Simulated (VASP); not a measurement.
# Co (Fd-3m) in VASP: a series of runs, part 3 of 3

VASP 6.6.1.

## 4. Single point, revPBE, collinear spin, ferromagnetic start

This run uses another cell than the first one, of 16.79 Å³/atom.

INCAR

```
ALGO = Normal
EDIFF = 1E-6
ENCUT = 520
GGA = RE
ISIF = 2
ISMEAR = -1
ISPIN = 2
LASPH = T
LCHARG = F
LMAXMIX = 4
LORBIT = 11
LREAL = F
LWAVE = F
MAGMOM = 1.777 1.777
NBANDS = 20
NELM = 150
PREC = Accurate
SIGMA = 0.05
```

KPOINTS

```
k-points
0
Gamma
  17 17 17
```

POSCAR

```
Co
1.0
    0.0000000000      2.5605652461      2.5605652461
    2.5605652461      0.0000000000      2.5605652461
    2.5605652461      2.5605652461      0.0000000000
Co
2
Direct
    0.1250000000      0.1250000000      0.1250000000
    0.8750000000      0.8750000000      0.8750000000
```

Potentials or basis: VASP PAW PBE potentials, release 64 (Co).

Started as:

```sh
> cat potpaw_PBE.64/Co/POTCAR > POTCAR
> mpirun -np 1 vasp_std > vasp.out
```

OUTCAR:

```text
EDIFF = 1E-6
   ENCUT = 520
   GGA = RE
   ISIF = 2
   ISMEAR = -1
   ISPIN = 2
   LASPH = T
   LORBIT = 11
   LREAL = F
   NELM = 150
   PREC = Accurate

 ion  position               nearest neighbor table
   1  0.125  0.125  0.125-   2 2.22   2 2.22   2 2.22   2 2.22
   2  0.875  0.875  0.875-   1 2.22   1 2.22   1 2.22   1 2.22

  LATTYP: Found a face centered cubic cell.
 ALAT       =     5.1211304922

  Lattice vectors:

 A1 = (   0.0000000000,   2.5605652461,   2.5605652461)
 A2 = (   2.5605652461,   0.0000000000,   2.5605652461)
 A3 = (   2.5605652461,   2.5605652461,   0.0000000000)

Analysis of symmetry for initial positions (statically):
=====================================================================
 Subroutine PRICEL returns:
 Original cell was already a primitive cell.

 Routine SETGRP: Setting up the symmetry group for a
 face centered cubic supercell.

 Subroutine GETGRP returns: Found 48 space group operations
 (whereof 12 operations were pure point group operations)
 out of a pool of 48 trial point group operations.

The static configuration has the point symmetry D_3d.
 The point group associated with its full space group is O_h .

Analysis of symmetry for dynamics (positions and initial velocities):
=====================================================================
 Subroutine PRICEL returns:
 Original cell was already a primitive cell.

 Routine SETGRP: Setting up the symmetry group for a
 face centered cubic supercell.

 Subroutine GETGRP returns: Found 48 space group operations
 (whereof 12 operations were pure point group operations)
 out of a pool of 48 trial point group operations.

The dynamic configuration has the point symmetry D_3d.
 The point group associated with its full space group is O_h .

Analysis of structural, dynamic, and magnetic symmetry:
=====================================================================
 Subroutine PRICEL returns:
 Original cell was already a primitive cell.

 Routine SETGRP: Setting up the symmetry group for a
 face centered cubic supercell.

 Subroutine GETGRP returns: Found 48 space group operations
 (whereof 12 operations were pure point group operations)
 out of a pool of 48 trial point group operations.

The overall configuration has the point symmetry D_3d.
 The point group associated with its full space group is O_h .

 Subroutine INISYM returns: Found 48 space group operations
 (whereof 12 operations are pure point group operations),
 and found     1 'primitive' translations

----------------------------------------------------------------------------------------

                                     Primitive cell

  volume of cell :      33.5767

  direct lattice vectors                    reciprocal lattice vectors
     0.000000000  2.560565246  2.560565246    -0.195269385  0.195269385  0.195269385
     2.560565246  0.000000000  2.560565246     0.195269385 -0.195269385  0.195269385
     2.560565246  2.560565246  0.000000000     0.195269385  0.195269385 -0.195269385

  length of vectors
     3.621186098  3.621186098  3.621186098     0.338216495  0.338216495  0.338216495

  position of ions in fractional coordinates (direct lattice)
     0.125000000  0.125000000  0.125000000
     0.875000000  0.875000000  0.875000000
[... 68 lines left out ...]
   PREC   = accura    normal or accurate (medium, high low for compatibility)
   ISTART =      0    job   : 0-new  1-cont  2-samecut
   ICHARG =      2    charge: 1-file 2-atom 10-const
   ISPIN  =      2    spin polarized calculation?
   LNONCOLLINEAR =      F non collinear calculations
   LSORBIT =      F    spin-orbit coupling
   LASPH  =      T    aspherical Exc in radial PAW
   ENCUT  =  520.0 eV  38.22 Ry    6.18 a.u.   6.73  6.73  6.73*2*pi/ulx,y,z
   NELM   =    150;   NELMIN=  2; NELMDL= -5     # of ELM steps
   EDIFF  = 0.1E-05   stopping-criterion for ELM
   LREAL  =      F    real-space projection
   EDIFFG = 0.1E-04   stopping-criterion for IOM
   NSW    =      0    number of steps for IOM
   IBRION =     -1    ionic relax: 0-MD 1-quasi-New 2-CG
   NFREE  =      0    steps in history (QN), initial steepest desc. (CG)
   ISIF   =      2    stress and relaxation
   ISYM   =      2    0-nonsym 1-usesym 2-fastsym
   POTIM  = 0.5000    time-step for ionic-motion
   TEBEG  =    0.0;   TEEND  =   0.0 temperature during run
   PSTRESS=    0.0 pullay stress
   NELECT =      18.0000    total number of electrons
   NUPDOWN=      -1.0000    fix difference up-down
   EMIN   =  10.00;   EMAX   =-10.00  energy-range for DOS
   EFERMI =   0.00;   METHOD = LEGACY
   ISMEAR =    -1;   SIGMA  =   0.05  broadening in eV -4-tet -1-fermi 0-gaus
   EFERMI_NEDOS =   21; number of points for ismear=-14 and -15
   IALGO  =     38    algorithm
   IMIX   =      4    mixing-type and parameters
     AMIX     =   0.40;   BMIX     =  1.00
     AMIX_MAG =   1.60;   BMIX_MAG =  1.00
  volume/ion in A,a.u.               =      16.79       113.29
  Fermi-wavevector in a.u.,A,eV,Ry     =   1.329903  2.513151 24.063819  1.768641
  Thomas-Fermi vector in A             =   2.459030
   LORBIT       =     11    0 simple, 1 ext, 2 COOP (PROOUT), +10 PAW based schemes
   GGA     = RE    functional components
   LHFCALC =     F    Hartree Fock is set to
   AEXX    =    0.0000 exact exchange contribution
   IVDW    =     0    specifies the selected vdW correction
   LEPSILON=     F    determine dielectric tensor
   LRPA    =     F    only Hartree local field effects (RPA)
 spin polarized calculation
  energy-cutoff  :      520.00
  volume of cell :       33.58
 maximum number of plane-waves:       926
   NGX = 13   NGY = 13   NGZ = 13

 number of electron      17.9999987 magnetization       3.4804440

 Free energy of the ion-electron system (eV)
  ---------------------------------------------------
  ext. energy  EPLUGINS =         0.00000000
  ---------------------------------------------------
  free energy    TOTEN  =       -10.78750098 eV

  energy without entropy =      -10.77074034  energy(sigma->0) =      -10.77912066

 E-fermi :   5.1733     XC(G=0): -10.6366

 val. band max:        5.1702194196   @ k =  -0.3529   0.2941   0.0588
 cond. band min:       5.1744044016   @ k =   0.0588   0.0000   0.0000
 fundamental gap:      0.0041849820
 Fermi energy:         5.1732520968

 spin component 1

 k-point     1 :       0.0000    0.0000    0.0000
  band No.  band energies     occupation
      1      -1.1418      1.00000
      2       1.8371      1.00000
      3       1.8371      1.00000
      4       2.0450      1.00000
      5       2.0450      1.00000
      6       2.0450      1.00000
[... 541 lines left out ...]
     19      20.3400      0.00000
     20      22.0009      0.00000

 [... further k-points ...]

 spin component 2

 k-point     1 :       0.0000    0.0000    0.0000
  band No.  band energies     occupation
      1      -1.0831      1.00000
      2       3.5175      1.00000
      3       3.5175      1.00000
      4       3.5175      1.00000
      5       3.5695      1.00000
      6       3.5695      1.00000
[... 541 lines left out ...]
     19      20.4030      0.00000
     20      22.0610      0.00000

 [... further k-points ...]

------------------------ aborting loop because EDIFF is reached ----------------------------------------

  FORCE on cell =-STRESS in cart. coord.  units (eV):
  Direction    XX          YY          ZZ          XY          YZ          ZX
  --------------------------------------------------------------------------------------
  -------------------------------------------------------------------------------------
  Total       -0.1050409     -0.1050409     -0.1050409     -0.0000000     -0.0000000      0.0000000
  in kB       -5.0122345     -5.0122345     -5.0122345     -0.0000000     -0.0000000      0.0000000
  external PRESSURE =      -5.0122345 kB  Pullay stress =       0.0000000 kB

 VOLUME and BASIS-vectors are now :
 -----------------------------------------------------------------------------
  energy-cutoff  :      520.00
  volume of cell :       33.58
      direct lattice vectors                 reciprocal lattice vectors
     0.000000000  2.560565246  2.560565246    -0.195269385  0.195269385  0.195269385
     2.560565246  0.000000000  2.560565246     0.195269385 -0.195269385  0.195269385
     2.560565246  2.560565246  0.000000000     0.195269385  0.195269385 -0.195269385

 POSITION                                       TOTAL-FORCE (eV/Angst)
 -----------------------------------------------------------------------------------
      0.64014      0.64014      0.64014         0.000000      0.000000      0.000000
      4.48099      4.48099      4.48099        -0.000000     -0.000000     -0.000000
 -----------------------------------------------------------------------------------
    total drift:                                0.000000      0.000000     -0.000000

  FREE ENERGIE OF THE ION-ELECTRON SYSTEM (eV)
  ---------------------------------------------------
  free  energy   TOTEN  =       -10.7875009790 eV

  energy  without entropy=      -10.7707403429  energy(sigma->0) =      -10.77912066

 total charge

# of ion       s       p       d       tot
------------------------------------------
    1        0.525   0.334   7.299   8.158
    2        0.525   0.334   7.299   8.158
--------------------------------------------------
tot          1.050   0.669  14.597  16.316

 magnetization (x)

# of ion       s       p       d       tot
------------------------------------------
    1       -0.030  -0.017   1.788   1.741
    2       -0.030  -0.017   1.788   1.741
--------------------------------------------------
tot         -0.061  -0.033   3.576   3.482
```

OSZICAR:

```text
N       E                     dE             d eps       ncg     rms          rms(c)
DAV:   1     0.919484293504E+02    0.91948E+02   -0.77742E+03 13304   0.105E+03
DAV:   2    -0.723657176844E+01   -0.99185E+02   -0.88335E+02 13368   0.204E+02
DAV:   3    -0.117794794513E+02   -0.45429E+01   -0.43545E+01 14980   0.552E+01
DAV:   4    -0.118461165126E+02   -0.66637E-01   -0.66587E-01 15844   0.612E+00
DAV:   5    -0.118481453176E+02   -0.20288E-02   -0.20287E-02 15880   0.998E-01    0.106E+01
DAV:   6    -0.114857829620E+02    0.36236E+00   -0.90712E+00 15444   0.496E+01    0.930E+00
DAV:   7    -0.107529852269E+02    0.73280E+00   -0.22382E+00 15848   0.233E+01    0.349E+00
DAV:   8    -0.107915195680E+02   -0.38534E-01   -0.50997E-02 18008   0.196E+00    0.188E+00
DAV:   9    -0.107772502516E+02    0.14269E-01   -0.21636E-02 16224   0.172E+00    0.121E+00
DAV:  10    -0.107806925396E+02   -0.34423E-02   -0.14859E-03 14564   0.412E-01    0.992E-01
DAV:  11    -0.107873286291E+02   -0.66361E-02   -0.39264E-03 17468   0.903E-01    0.769E-02
DAV:  12    -0.107874887472E+02   -0.16012E-03   -0.48011E-04 13636   0.162E-01    0.274E-02
DAV:  13    -0.107874936601E+02   -0.49129E-05   -0.38368E-05 14880   0.432E-02    0.345E-02
DAV:  14    -0.107875014558E+02   -0.77957E-05   -0.94228E-06 15188   0.293E-02    0.144E-02
DAV:  15    -0.107875009790E+02    0.47687E-06   -0.20166E-06 14236   0.171E-02
   1 F= -.10787501E+02 E0= -.10779121E+02  d E =-.167606E-01  mag=     3.4795
```

stdout:

```text
POSCAR found type information on POSCAR Co
 POSCAR found :  1 types and       2 ions
 scaLAPACK will be used
 -----------------------------------------------------------------------------
|                                                                             |
|                                                                             |
|     You enforced a specific xc type in the INCAR file but a different       |
|     I HOPE YOU KNOW WHAT YOU ARE DOING!                                     |
|                                                                             |
 -----------------------------------------------------------------------------

 LDA part: xc-table for (Slater+PW92), standard interpolation
 POSCAR, INCAR and KPOINTS ok, starting setup
 FFT: planning ... GRIDC
 FFT: planning ... GRID_SOFT
 FFT: planning ... GRID
 WAVECAR not read
 entering main loop
```

Run time: 2 min. Hardware: 1 thread of Intel Xeon 8481C, shared host; peak memory 0.29 GiB.

Results:

```
Free energy                                           : -10.7875 eV
Pressure                                              : -0.5 GPa
Net moment                                            : 3.48 μB per cell
Site moments                                          : Co +1.74 μB
Valence electrons inside the program's atomic spheres : Co 8.16
```

Caveat: the PAW data sets were made with another functional, which shifts forces and pressure a little.

## 5. Overview

```tsv
task	spin	cell	k mesh	cutoff (eV)	smearing	gap on the mesh (eV)	pressure (GPa)	moment (μB)
single point	off	a = 3.411 Å, angles 60.0°, 2 atoms	12 × 12 × 12	600	fermi-dirac 0.1 eV	none	10.7	-
relaxation of cell and atoms	collinear, ferromagnetic start	relaxed from a = 3.484 Å, angles 60.0°, 2 atoms	11 × 11 × 11	600	fermi-dirac 0.05 eV	none	0.0	3.47
single point	collinear, ferromagnetic start	a = 3.621 Å, angles 60.0°, 2 atoms	17 × 17 × 17	520	fermi-dirac 0.05 eV	none	-0.5	3.48
```

Alike in all rows: level revPBE; potentials or basis VASP PAW PBE potentials, release 64 (Co).

Caveats: the PAW data sets were made with another functional, which shifts forces and pressure a little; the cell stands under pressure (at least some runs).

Absolute energies hang on the potentials; compare differences alone.

The gap in the log of VASP goes by the Fermi energy; the results here count the filled bands.